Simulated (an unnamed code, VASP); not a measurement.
# K2S: VASP beside the unnamed code

```
K S
1.0
     0.00000    3.70271    3.70271
     3.70271    0.00000    3.70271
     3.70271    3.70271    0.00000
K S
2 1
Direct
  0.75000 0.75000 0.75000
  0.25000 0.25000 0.25000
  0.00000 0.00000 0.00000
```

Alike in both runs: task single point; functional PBE0; k mesh 4 × 4 × 4; no spin polarisation.

|  | VASP | unnamed code |
| --- | --- | --- |
| version | VASP 6.6.1 | unnamed code |
| potentials or method | VASP PAW PBE potentials, release 64 (K_sv, S) | plane waves, PAW |
| plane-wave cutoff (eV) | 400 | 420 |
| occupations | gaussian, width 0.01 eV | fixed |
| valence electrons in the cell | 24 | 24 |

The unnamed code gave:

* gap on the k mesh at the Fermi level (eV): 4.01
* pressure (GPa): 0.1

Q: Estimate VASP's values.

A: gap on the k mesh at the Fermi level (eV): 4.02; pressure (GPa): 0.1.

The unnamed code's warnings: stress exchange threshold loose, stress scf threshold loose.

How long it took:

- unnamed code: 26 s of wall time on 1 NVIDIA H100 GPU, with 2 threads of an AMD EPYC 7R13 (Zen 3).

Each time is that of a single run on a host shared with other jobs, which can slow it. A time includes anything else that the run computed. The unnamed code was a development build.
